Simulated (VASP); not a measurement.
BaTiO3: single point with PBE

The system is BaTiO3.

```
Ba Ti O
1.0
     2.87853    1.67976    2.35630
    -2.84762    1.62622    2.35630
    -0.03091   -3.30599    2.35630
Ba Ti O
1 1 3
Cartesian
  0.0000 0.0000 0.0350
  0.0000 0.0000 3.6701
  -0.0151 -1.6179 4.6055
  -1.3936 0.7958 4.6055
  1.4087 0.8220 4.6055
```

This cell differs from its parent crystal: strain +0.0187 x Voigt [0, 0, 0, 0, 0, 1].

```
Program             : VASP 6.6.1
Task                : single point
Functional          : PBE
Potentials or basis : VASP PAW PBE potentials, release 64 (Ba_sv, Ti_sv, O)
Cutoff              : 520 eV
k mesh              : 6 × 6 × 6
Occupations         : gaussian, width 0.05 eV
Spin                : no spin polarisation
```

```json
{"Pressure": "1.6 GPa", "Largest force": "0.153 eV/Å", "Band gap on the k mesh": "2.55 eV (least direct gap 3.06 eV)"}
```

Forces in eV/Å, atoms in the order of the input:
```
Ba   0.001  0.000 -0.044
Ti   0.104 -0.003 -0.090
O    0.035 -0.033  0.043
O   -0.101  0.079  0.084
O   -0.039 -0.043  0.007
```

Stress tensor (GPa, compression positive):
```
 1.68 -1.98  0.16
-1.98  1.67  0.01
 0.16  0.01  1.56
```

Levels at points of the mesh, in eV from the valence-band top:
```tsv
k point	band 16	band 17	band 18	band 19	band 20	band 21	band 22	band 23	band 24	band 25
(0.00, 0.00, 0.00)	-1.35	-0.99	-0.70	-0.58	-0.51	2.55	2.60	2.75	4.44	4.53
(0.50, 0.00, 0.00)	-1.99	-1.60	-1.51	-1.09	-0.84	2.74	3.68	3.82	4.47	5.87
(0.00, 0.50, 0.00)	-2.05	-1.68	-1.54	-1.02	-0.93	2.73	3.75	3.91	4.41	5.92
(0.50, 0.50, 0.00)	-2.56	-1.58	-0.92	-0.85	-0.10	3.77	3.85	4.12	4.88	7.47
(0.00, 0.00, 0.50)	-2.01	-1.64	-1.53	-1.06	-0.89	2.73	3.71	3.87	4.44	5.89
(0.50, 0.00, 0.50)	-2.55	-1.58	-0.95	-0.91	-0.11	3.78	3.83	4.09	4.93	7.41
(0.00, 0.50, 0.50)	-2.60	-1.59	-0.90	-0.79	-0.09	3.80	3.84	4.15	4.83	7.53
(0.50, 0.50, 0.50)	-2.34	-2.31	-0.05	-0.03	0.00	4.15	4.35	4.40	6.34	6.42
```

Run time: 3 min on 1 thread of Intel(R) Xeon(R) Platinum 8488C (Sapphire Rapids) (shared host), peak memory 0.32 GiB.

Caveat: the cell differs from its parent crystal (strain +0.0187 x Voigt [0, 0, 0, 0, 0, 1]); spin-orbit coupling is left out, which moves the levels of the heavy elements. A k mesh can miss the band edges.
